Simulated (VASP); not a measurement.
# SnO2 in VASP: notebook

Runs on SnO2. Level: PBE. Tasks: single point.

All numbers are computed with VASP 6.6.1; they aren't measurements. Logs are shortened: lines on timing, memory, paths and dates and some standing lists are left out, and cuts for length are marked.

## 1. The cell of the first run

The cell holds a slab with vacuum, 3 atoms: a = 2.940 Å, b = 2.940 Å, c = 28.886 Å, α = 90.00°, β = 90.00°, γ = 120.00°.

## 2. Single point, PBE (strain -4.0%)

INCAR reads:

```
ALGO     = Normal         # electronic algorithm
DIPOL    = 0.5 0.5 0.312
EDIFF    = 1E-7           # SCF threshold, eV
ENCUT    = 520            # plane-wave cutoff, eV
GGA      = PE             # functional
IDIPOL   = 3            
ISIF     = 2              # what is computed and relaxed
ISMEAR   = -1             # smearing method
LASPH    = True           # aspherical terms in the spheres
LCHARG   = False          # write CHGCAR
LDIPOL   = True         
LREAL    = False          # projectors in reciprocal space
LWAVE    = False          # write WAVECAR
NBANDS   = 20             # bands
NELM     = 100            # most SCF steps
PREC     = Accurate       # precision mode
SIGMA    = 0.02           # smearing width, eV
```

KPOINTS reads:

```
k-points
0
Gamma
  12 12 1
```

POSCAR reads:

```
SnO2
1.0
    2.9396146541      0.0000000000      0.0000000000
   -1.4698073271      2.5457809678      0.0000000000
    0.0000000000      0.0000000000     28.8864204808
Sn O
1 2
Direct
    0.3333333333      0.6666666667      0.3115650832
    0.6666666667      0.3333333333      0.3539509077
    0.6666666667      0.3333333333      0.2691792587
```

Potentials or basis: VASP PAW PBE potentials, release 64 (Sn_d, O).

Command:

```sh
$ cat potpaw_PBE.64/Sn_d/POTCAR potpaw_PBE.64/O/POTCAR > POTCAR
$ mpirun -np 1 vasp_std > vasp.out
```

OUTCAR:

```text
EDIFF = 1E-7
   ENCUT = 520
   GGA = PE
   ISIF = 2
   ISMEAR = -1
   LASPH = True
   LREAL = False
   NELM = 100
   PREC = Accurate

 ion  position               nearest neighbor table
   1  0.333  0.667  0.312-   2 2.09   3 2.09   2 2.09   3 2.09   2 2.09   3 2.09
   2  0.667  0.333  0.354-   1 2.09   1 2.09   1 2.09
   3  0.667  0.333  0.269-   1 2.09   1 2.09   1 2.09

  LATTYP: Found a hexagonal cell.
 ALAT       =     2.9396146541
 C/A-ratio  =     9.8266010616

  Lattice vectors:

 A1 = (   2.9396146541,   0.0000000000,   0.0000000000)
 A2 = (  -1.4698073271,   2.5457809678,   0.0000000000)
 A3 = (   0.0000000000,   0.0000000000,  28.8864204808)

Analysis of symmetry for initial positions (statically):
=====================================================================
 Subroutine PRICEL returns:
 Original cell was already a primitive cell.

 Routine SETGRP: Setting up the symmetry group for a
 hexagonal supercell.

 Subroutine GETGRP returns: Found 12 space group operations
 (whereof  6 operations were pure point group operations)
 out of a pool of 24 trial point group operations.

The static configuration has the point symmetry C_3v.
 The point group associated with its full space group is D_3h.

Analysis of symmetry for dynamics (positions and initial velocities):
=====================================================================
 Subroutine PRICEL returns:
 Original cell was already a primitive cell.

 Routine SETGRP: Setting up the symmetry group for a
 hexagonal supercell.

 Subroutine GETGRP returns: Found 12 space group operations
 (whereof  6 operations were pure point group operations)
 out of a pool of 24 trial point group operations.

The dynamic configuration has the point symmetry C_3v.
 The point group associated with its full space group is D_3h.

 Subroutine INISYM returns: Found 12 space group operations
 (whereof  6 operations are pure point group operations),
 and found     1 'primitive' translations

----------------------------------------------------------------------------------------

                                     Primitive cell

  volume of cell :     216.1749

  direct lattice vectors                    reciprocal lattice vectors
     2.939614654  0.000000000  0.000000000     0.340180642  0.196403385  0.000000000
    -1.469807327  2.545780968  0.000000000     0.000000000  0.392806770  0.000000000
     0.000000000  0.000000000 28.886420481     0.000000000  0.000000000  0.034618343

  length of vectors
     2.939614654  2.939614654 28.886420481     0.392806770  0.392806770  0.034618343

  position of ions in fractional coordinates (direct lattice)
     0.333333333  0.666666667  0.311565083
     0.666666667  0.333333333  0.353950908
     0.666666667  0.333333333  0.269179259

  ion indices of the primitive-cell ions
   primitive index   ion index
                 1           1
                 2           2
                 3           3

----------------------------------------------------------------------------------------

 KPOINTS: k-points

Automatic generation of k-mesh.
 Grid dimensions read from file:
 generate k-points for:   12   12    1

 Generating k-lattice:

  Cartesian coordinates                     Fractional coordinates (reciprocal lattice)
     0.028348387  0.016366949  0.000000000     0.083333333  0.000000000  0.000000000
     0.000000000  0.032733898  0.000000000     0.000000000  0.083333333  0.000000000
     0.000000000  0.000000000  0.034618343     0.000000000  0.000000000  1.000000000

  Length of vectors
     0.032733898  0.032733898  0.034618343

  Shift w.r.t. Gamma in fractional coordinates (k-lattice)
     0.000000000  0.000000000  0.000000000

 Subroutine IBZKPT returns following result:
 ===========================================

 Found     19 irreducible k-points:

 Following reciprocal coordinates:
            Coordinates               Weight
  0.000000  0.000000  0.000000      1.000000
  0.083333  0.000000  0.000000      6.000000
  0.166667 -0.000000  0.000000      6.000000
  0.250000 -0.000000  0.000000      6.000000
  0.333333  0.000000  0.000000      6.000000
  0.416667 -0.000000  0.000000      6.000000
[... 11 lines left out ...]
  0.333333  0.250000  0.000000     12.000000
  0.333333  0.333333  0.000000      2.000000
   k-points           NKPTS =     19   k-points in BZ     NKDIM =     19   number of bands    NBANDS=     20
   number of dos      NEDOS =    301   number of ions     NIONS =      3
   total plane-waves  NPLWV = 124416
   dimension x,y,z NGX =    24 NGY =   24 NGZ =  216
   dimension x,y,z NGXF=    48 NGYF=   48 NGZF=  432
   ions per type =               1   2
   NGX,Y,Z   is equivalent  to a cutoff of  13.57, 13.57, 12.43 a.u.
   NGXF,Y,Z  is equivalent  to a cutoff of  27.15, 27.15, 24.86 a.u.
 SYSTEM =  unknown system
   PREC   = accura    normal or accurate (medium, high low for compatibility)
   ISTART =      0    job   : 0-new  1-cont  2-samecut
   ICHARG =      2    charge: 1-file 2-atom 10-const
   ISPIN  =      1    spin polarized calculation?
   LNONCOLLINEAR =      F non collinear calculations
   LSORBIT =      F    spin-orbit coupling
   LASPH  =      T    aspherical Exc in radial PAW
   ENCUT  =  520.0 eV  38.22 Ry    6.18 a.u.   5.47  5.47 53.71*2*pi/ulx,y,z
   NELM   =    100;   NELMIN=  2; NELMDL= -5     # of ELM steps
   EDIFF  = 0.1E-06   stopping-criterion for ELM
   LREAL  =      F    real-space projection
   EDIFFG = 0.1E-05   stopping-criterion for IOM
   NSW    =      0    number of steps for IOM
   IBRION =     -1    ionic relax: 0-MD 1-quasi-New 2-CG
   NFREE  =      0    steps in history (QN), initial steepest desc. (CG)
   ISIF   =      2    stress and relaxation
   ISYM   =      2    0-nonsym 1-usesym 2-fastsym
   POTIM  = 0.5000    time-step for ionic-motion
   TEBEG  =    0.0;   TEEND  =   0.0 temperature during run
   PSTRESS=    0.0 pullay stress
   NELECT =      26.0000    total number of electrons
   NUPDOWN=      -1.0000    fix difference up-down
   EMIN   =  10.00;   EMAX   =-10.00  energy-range for DOS
   EFERMI =   0.00;   METHOD = LEGACY
   ISMEAR =    -1;   SIGMA  =   0.02  broadening in eV -4-tet -1-fermi 0-gaus
   EFERMI_NEDOS =   21; number of points for ismear=-14 and -15
   IALGO  =     38    algorithm
   IMIX   =      4    mixing-type and parameters
     AMIX     =   0.40;   BMIX     =  1.00
     AMIX_MAG =   1.60;   BMIX_MAG =  1.00
  volume/ion in A,a.u.               =      72.06       486.27
  Fermi-wavevector in a.u.,A,eV,Ry     =   0.808098  1.527084  8.884917  0.653023
  Thomas-Fermi vector in A             =   1.916841
   LORBIT       =      0    0 simple, 1 ext, 2 COOP (PROOUT), +10 PAW based schemes
   GGA     = PE    functional components
   LHFCALC =     F    Hartree Fock is set to
   AEXX    =    0.0000 exact exchange contribution
   IVDW    =     0    specifies the selected vdW correction
   LEPSILON=     F    determine dielectric tensor
   LRPA    =     F    only Hartree local field effects (RPA)
 non-spin polarized calculation
  energy-cutoff  :      520.00
  volume of cell :      216.17
 maximum number of plane-waves:      5923
 NGX is ok and might be reduce to    24
   NGX = 11   NGY = 11   NGZ =107

 dipolmoment           0.000000      0.000000      0.000001 electrons x Angstroem

 number of electron      25.9999988 magnetization

 dipolmoment           0.000000      0.000000     -0.000001 electrons x Angstroem

 Free energy of the ion-electron system (eV)
  ---------------------------------------------------
  ext. energy  EPLUGINS =         0.00000000
  ---------------------------------------------------
  free energy    TOTEN  =       -16.35185958 eV

  energy without entropy =      -16.35185958  energy(sigma->0) =      -16.35185958

 E-fermi :  -5.8767     XC(G=0):  -2.2016

 val. band max:       -6.3281942582   @ k =   0.3333   0.3333   0.0000
 cond. band min:      -5.1269860941   @ k =   0.0000   0.0000   0.0000
 fundamental gap:      1.2012081641
 Fermi energy:        -5.8766812686

 k-point     1 :       0.0000    0.0000    0.0000
  band No.  band energies     occupation
      1     -26.9547      2.00000
      2     -26.9547      2.00000
      3     -26.9425      2.00000
      4     -26.4598      2.00000
      5     -26.4598      2.00000
      6     -25.4340      2.00000
[... 12 lines left out ...]
     19       2.9400      0.00000
     20       3.2805      0.00000

 k-point     2 :       0.0833    0.0000    0.0000
  band No.  band energies     occupation
      1     -27.0593      2.00000
      2     -26.9208      2.00000
      3     -26.8444      2.00000
      4     -26.5471      2.00000
      5     -26.4665      2.00000
      6     -25.3228      2.00000
[... 12 lines left out ...]
     19       3.1021      0.00000
     20       3.4316      0.00000

 k-point     3 :       0.1667   -0.0000    0.0000
  band No.  band energies     occupation
      1     -27.1953      2.00000
      2     -26.8270      2.00000
      3     -26.7546      2.00000
      4     -26.7219      2.00000
      5     -26.4851      2.00000
      6     -25.0073      2.00000
[... 12 lines left out ...]
     19       3.5382      0.00000
     20       3.5868      0.00000

 k-point     4 :       0.2500   -0.0000    0.0000
  band No.  band energies     occupation
      1     -27.3411      2.00000
      2     -26.9891      2.00000
      3     -26.6961      2.00000
      4     -26.5916      2.00000
      5     -26.5102      2.00000
      6     -24.5356      2.00000
[... 314 lines left out ...]
 k-point    18 :       0.3333    0.2500    0.0000
  band No.  band energies     occupation
      1     -27.3915      2.00000
      2     -27.3211      2.00000
      3     -26.6885      2.00000
      4     -26.6682      2.00000
      5     -26.3784      2.00000
      6     -23.0516      2.00000
[... 12 lines left out ...]
     19       7.2981      0.00000
     20       8.2003      0.00000

 k-point    19 :       0.3333    0.3333    0.0000
  band No.  band energies     occupation
      1     -27.3583      2.00000
      2     -27.3224      2.00000
      3     -26.7153      2.00000
      4     -26.6955      2.00000
      5     -26.3835      2.00000
      6     -22.9449      2.00000
[... 12 lines left out ...]
     19       7.7047      0.00000
     20       8.2122      0.00000

------------------------ aborting loop because EDIFF is reached ----------------------------------------

 vacuum level on the upper side and lower side of the slab       (xc-potential included)        -0.096        -0.096

  FORCE on cell =-STRESS in cart. coord.  units (eV):
  Direction    XX          YY          ZZ          XY          YZ          ZX
  --------------------------------------------------------------------------------------
  -------------------------------------------------------------------------------------
  Total        6.9704556      6.9704556      1.8960682     -0.0000000      0.0000000      0.0000000
  in kB       51.6614485     51.6614485     14.0526866     -0.0000000      0.0000000      0.0000000
  external PRESSURE =      39.1251945 kB  Pullay stress =       0.0000000 kB

 VOLUME and BASIS-vectors are now :
 -----------------------------------------------------------------------------
  energy-cutoff  :      520.00
  volume of cell :      216.17
      direct lattice vectors                 reciprocal lattice vectors
     2.939614654  0.000000000  0.000000000     0.340180642  0.196403385  0.000000000
    -1.469807327  2.545780968  0.000000000     0.000000000  0.392806770  0.000000000
     0.000000000  0.000000000 28.886420481     0.000000000  0.000000000  0.034618343

 POSITION                                       TOTAL-FORCE (eV/Angst)
 -----------------------------------------------------------------------------------
     -0.00000      1.69719      9.00000         0.000000      0.000000      0.000000
      1.46981      0.84859     10.22437        -0.000000      0.000000      0.797397
      1.46981      0.84859      7.77563         0.000000     -0.000000     -0.797397
 -----------------------------------------------------------------------------------
    total drift:                               -0.000000      0.000000     -0.000088

  FREE ENERGIE OF THE ION-ELECTRON SYSTEM (eV)
  ---------------------------------------------------
  free  energy   TOTEN  =       -16.3518595790 eV

  energy  without entropy=      -16.3518595790  energy(sigma->0) =      -16.35185958

 vacuum level on the upper side and lower side of the slab         2.319         2.319
```

Run time: 53 s. Hardware: 1 thread of Intel Xeon 6975P-C (Granite Rapids), shared host; peak memory 0.36 GiB.

Results:

- Free energy: -16.3519 eV
- Largest force: 0.797 eV/Å
- Band gap on the k mesh: 1.20 eV, indirect (least direct gap 1.83 eV)

Forces in eV/Å, atoms in the order of the input:
```
Sn   0.000  0.000  0.000
O    0.000  0.000  0.797
O    0.000  0.000 -0.797
```

Caveat: the cell differs from its parent crystal (strain -4.0%); spin-orbit coupling is left out, which moves the levels of the heavy elements.

## 3. Single point, PBE (strain -1.0%)

INCAR reads:

```
SYSTEM = SnO2
  PREC = Accurate
  ENCUT = 520
  EDIFF = 1E-7
  ISMEAR = -1
  SIGMA = 0.02
  LREAL = .FALSE.
  LASPH = .TRUE.
  NELM = 60
  ALGO = Normal
  ISIF = 2
  LWAVE = .FALSE.
  LCHARG = .FALSE.
  LDIPOL = .TRUE.
  IDIPOL = 3
  DIPOL = 0.5 0.5 0.312
  GGA = PE
  NBANDS = 20
```

KPOINTS reads:

```
Automatic mesh
0
G
  12 12 1
  0 0 0
```

POSCAR reads:

```
SnO2
1.0
    3.0314776121      0.0000000000      0.0000000000
   -1.5157388060      2.6253366231      0.0000000000
    0.0000000000      0.0000000000     28.8864204808
Sn O
1 2
Direct
    0.3333333333      0.6666666667      0.3115650832
    0.6666666667      0.3333333333      0.3534861056
    0.6666666667      0.3333333333      0.2696440608
```

Potentials or basis: VASP PAW PBE potentials, release 64 (Sn_d, O).

Command:

```sh
$ cat potpaw_PBE.64/Sn_d/POTCAR potpaw_PBE.64/O/POTCAR > POTCAR
$ mpirun -np 1 vasp_std > vasp.out
```

It took 52 s on 1 thread of Intel Xeon 6975P-C (Granite Rapids), shared host; peak memory 0.36 GiB.

Results (log left out):

- Free energy: -16.6396 eV
- Largest force: 0.736 eV/Å
- Band gap on the k mesh: 0.77 eV, indirect (least direct gap 1.54 eV)

Forces on the atoms (eV/Å):
```
Sn   0.000  0.000  0.000
O    0.000  0.000  0.736
O    0.000  0.000 -0.736
```

Levels at points of the mesh, in eV from the valence-band top:
| k point | band 9 | band 10 | band 11 | band 12 | band 13 | band 14 | band 15 | band 16 | band 17 | band 18 |
| --- | --- | --- | --- | --- | --- | --- | --- | --- | --- | --- |
| (0.00, 0.00, 0.00) | -1.38 | -1.38 | -0.84 | -0.84 | -0.76 | 0.77 | 6.10 | 8.16 | 8.41 | 8.56 |
| (0.50, 0.00, 0.00) | -3.87 | -3.59 | -2.80 | -1.00 | -0.07 | 4.22 | 4.64 | 9.88 | 11.12 | 12.52 |

Caveat: the cell differs from its parent crystal (strain -1.0%); spin-orbit coupling is left out, which moves the levels of the heavy elements.
